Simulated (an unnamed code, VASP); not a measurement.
# Al in VASP and in the unnamed code

INCAR

```
SYSTEM = Al
ALGO = Fast
EDIFF = 1E-6
ENCUT = 520
GGA = PS
ISIF = 2
ISMEAR = 0
LASPH = .TRUE.
LCHARG = .FALSE.
LREAL = .FALSE.
LWAVE = .FALSE.
NBANDS = 10
NELM = 100
PREC = Accurate
SIGMA = 0.15
```

The input KPOINTS:

```
k-points
0
G
  24 24 14
  0 0 0
```

File POSCAR:

```
Al
1.0
    2.9925736898      0.0000000000      0.0000000000
   -1.4962868449      2.5916448380      0.0000000000
    0.0000000000      0.0000000000      4.8691820937
Al
2
Direct
    0.6666666667      0.3333333333      0.7500000000
    0.3333333333      0.6666666667      0.2500000000
```

Input for the unnamed code:

```yaml
crystal:
  lattice:
    - [2.9925736898, 0.0, 0.0]
    - [-1.4962868449, 2.591644838, 0.0]
    - [0.0, 0.0, 4.8691820937]
  atoms:
    - { symbol: Al, position: [0.6666666667, 0.3333333333, 0.75] }
    - { symbol: Al, position: [0.3333333333, 0.6666666667, 0.25] }
basis:
  ecutwfc: 420
kpoints:
  mp_grid: { grid: [24, 24, 14] }
hamiltonian:
  xc: pbesol
scf:
  occupations: { method: gaussian, width: 0.15 }
output:
  forces: true
  stress: true
  eigenvalues: true
```

Change from the starting cell: strain +0.050 along x and y, +0.050 along z, atoms carried along.

Alike in both runs: task single point; functional PBEsol; k mesh 24 × 24 × 14; occupations gaussian, width 0.15 eV; no spin polarisation.

|  | VASP | unnamed code |
| --- | --- | --- |
| version | VASP 6.6.1 | unnamed code |
| potentials or method | VASP PAW PBE potentials, release 64 (Al) | scalar-relativistic, plane waves, PAW |
| plane-wave cutoff (eV) | 520 | 420 |
| valence electrons in the cell | 6 | 6 |

|  | VASP | unnamed code | unnamed code less VASP |
| --- | --- | --- | --- |
| gap on the k mesh at the Fermi level (eV) | none | none | - |
| pressure (GPa) | -8.2 | -8.3 | -0.03 |
| traceless stress, the component that is largest in VASP (GPa) | 0.49 | 0.49 | +0.001 |

VASP's potentials were made for PBE, not for PBEsol. A gap of «none» marks a metal or a gap that the smearing closes. With one functional, cell and mesh, what is left measures potentials, basis and numerics.

Cost of the runs:

- unnamed code: 7.2 s of wall time on 2 threads of an AMD EPYC (Zen 3), started by `dft run input.yaml --threads 2 --pin off --max-ram 5120MiB --backend cpu --events-out ev --progress --plain --runs-dir out`.

Each time is that of a single run on a shared host, so it is rough. A run may also have computed things that aren't shown. The unnamed code was a development build.
